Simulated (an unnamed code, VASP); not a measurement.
One calculation of AsAu, two programs

```xyz
2
Lattice="0.0000 2.8684 2.8684 2.8684 0.0000 2.8684 2.8684 2.8684 0.0000" Properties=species:S:1:pos:R:3 pbc="T T T"
Au    0.0500    0.0000    0.0000
As    1.4342    1.4342    1.4342
```

Alike in both runs: task single point; functional PBEsol; k mesh 10 × 10 × 10; occupations gaussian, width 0.05 eV; no spin polarisation.

```csv
,VASP,unnamed code
version,VASP 6.6.1,unnamed code
potentials or method,"VASP PAW PBE potentials, release 64 (Au, As), cutoff 520 eV","scalar-relativistic, plane waves, PAW"
valence electrons in the cell,16,34
```

```tsv
	VASP	unnamed code	unnamed code less VASP
gap on the k mesh at the Fermi level (eV)	none	none	-
pressure (GPa)	0.1	0.1	-0.01
traceless stress, the component that is largest in VASP (GPa)	1.73	1.71	-0.018
rms of the force components (eV/Å)	0.197	0.195	-0.0014
```

VASP's potentials were made for PBE, not for PBEsol. Atom by atom the forces differ by 0.001 eV/Å (rms over components). A gap of «none» marks a metal or a gap that the smearing closes. The functional is the same, so the differences come from potentials, cutoffs and numerics. VASP's potentials hold 16 valence electrons a cell and the unnamed code's 34, so a difference there can come from the potentials and not from the codes.

Neither program's run includes spin-orbit coupling.
